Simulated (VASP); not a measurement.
A run of VASP 6.6.1 is set up as follows.

INCAR

```
PREC = Accurate
ENCUT = 750
EDIFF = 1E-6
ISMEAR = 0
SIGMA = 0.1
LREAL = False
LASPH = True
NELM = 120
ALGO = Normal
ISIF = 2
LWAVE = False
LCHARG = False
GGA = PE
NBANDS = 18
GGA_COMPAT = False
```

KPOINTS

```
regular mesh
0
Gamma
  6 6 4
```

Contents of POSCAR:

```
LiGeN
1.0
    2.9901288314      0.0041678341     -0.3727181619
    1.4781699097      2.6099120215     -0.2868597399
    0.5987704255      0.1876364002      4.6894846425
Li Ge N
1 1 1
Direct
    0.6234215156      0.2200208300      0.7438159161
    0.9547695423      0.5527712181      0.2231227285
    0.2889535121      0.8863530219      0.0106909453
```

Potentials or basis: VASP PAW PBE potentials, release 64 (Li_sv, Ge_d, N).

Command:

```sh
$ cat potpaw_PBE.64/Li_sv/POTCAR potpaw_PBE.64/Ge_d/POTCAR potpaw_PBE.64/N/POTCAR > POTCAR
$ mpirun -np 1 vasp_std > vasp.out
```

Question: Estimate the largest force.

Answer: 0.021 eV/Å.

Question: Predict the pressure.

Answer: -0.1 GPa.

Forces in eV/Å, atoms in the order of the input:
```
Li  -0.001  0.000 -0.003
Ge   0.003  0.001  0.021
N   -0.002 -0.001 -0.018
```

Cost: the PBE single point behind this (3 atoms in its input) took 65 s on one MPI rank of Intel Xeon (Emerald Rapids). The host was shared with other jobs, which can slow a run.
